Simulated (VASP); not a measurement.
# Li16H (a cell with a defect): relaxation of the atoms with PBE

System: Li16H (a cell with a defect).

```
Li H
1.0
     6.98000    0.00000    0.00000
     0.00000    6.98000    0.00000
     0.00000    0.00000    6.98000
Li H
16 1
Direct
  0.00000 0.00000 0.00000
  0.50000 0.00000 0.00000
  0.00000 0.50000 0.00000
  0.00000 0.00000 0.50000
  0.25000 0.25000 0.25000
  0.50000 0.50000 0.00000
  0.50000 0.00000 0.50000
  0.75000 0.25000 0.25000
  0.00000 0.50000 0.50000
  0.25000 0.75000 0.25000
  0.25000 0.25000 0.75000
  0.50000 0.50000 0.50000
  0.75000 0.75000 0.25000
  0.75000 0.25000 0.75000
  0.25000 0.75000 0.75000
  0.75000 0.75000 0.75000
  0.12562 0.23838 0.00582
```

- Program: VASP 6.6.1
- Task: relaxation of the atoms
- Functional: PBE
- Potentials or basis: VASP PAW PBE potentials, release 64 (Li_sv, H)
- Cutoff: 520 eV
- k mesh: 3 × 3 × 3
- Occupations: gaussian, width 0.1 eV
- Spin: no spin polarisation
- Dipole correction: no
- Further INCAR settings: LREAL = Auto; ALGO = Normal; EDIFF = 1e-07; IBRION = 2; EDIFFG = -0.03; NSW = 80

* Energy gained by relaxing: 3.5 meV/atom
* Ionic steps: 8
* Largest force after relaxing: 0.027 eV/Å
* Band gap on the k mesh: zero (an odd number of electrons rules out a gap without spin polarisation)

Forces on the atoms (eV/Å):
```
Li  -0.017 -0.014 -0.002
Li   0.018 -0.013  0.001
Li  -0.009  0.004 -0.002
Li  -0.006  0.000  0.000
Li   0.010  0.002  0.003
Li   0.015  0.005  0.001
Li  -0.018 -0.007  0.000
Li  -0.020  0.000  0.014
Li  -0.005 -0.010 -0.001
Li   0.007  0.001 -0.001
Li   0.008  0.004  0.002
Li  -0.013  0.000 -0.001
Li   0.019  0.000  0.003
Li  -0.017  0.000 -0.009
Li   0.006  0.001  0.006
Li   0.017  0.002 -0.001
H    0.005  0.024 -0.012
```

Step by step:
```tsv
step	energy change (eV)	largest force (eV/Å)	pressure (GPa)
1	0.0000	0.2618	-0.90
2	-0.0112	0.2361	-0.88
3	-0.0377	0.1453	-0.84
4	-0.0524	0.0921	-0.74
5	-0.0541	0.0473	-0.77
6	-0.0541	0.0476	-0.77
7	-0.0561	0.0414	-0.76
8	-0.0597	0.0274	-0.75
```

Final structure:
```xyz
17
Lattice="6.9800 0.0000 0.0000 0.0000 6.9800 0.0000 0.0000 0.0000 6.9800" Properties=species:S:1:pos:R:3 pbc="T T T"
Li    0.0517    0.0659    0.0034
Li    3.5228    6.9548    0.0005
Li    0.0598    3.4041    0.0046
Li    6.9600    6.9495    3.4921
Li    1.6948    1.7371    1.6790
Li    3.5271    3.5192    0.0003
Li    3.4831    0.0034    3.4922
Li    5.1991    1.7440    1.7737
Li    6.9599    3.5218    3.4923
Li    1.7672    5.2297    1.7794
Li    1.6910    1.7365    5.3119
Li    3.4769    3.4788    3.4920
Li    5.2410    5.2304    1.7408
Li    5.1957    1.7444    5.2038
Li    1.7673    5.2292    5.2000
Li    5.2440    5.2306    5.2437
H     0.8755    1.7244    0.0107
```

Levels at points of the mesh, in eV from the Fermi level:
| k point | band 20 | band 21 | band 22 | band 23 | band 24 | band 25 | band 26 | band 27 | band 28 | band 29 |
| --- | --- | --- | --- | --- | --- | --- | --- | --- | --- | --- |
| (0.00, 0.00, 0.00) | -1.14 | -1.14 | -1.12 | -1.06 | -0.33 | 0.24 | 0.25 | 0.25 | 0.25 | 0.26 |

It took 27 min on 1 thread of AMD EPYC (Zen 4), on a shared host, peak memory 0.43 GiB.

Caveat: the cutoff is under 1.25 times the usual one of these potentials, so pressure, stress and relaxed cells hold a basis-set (Pulay) error.
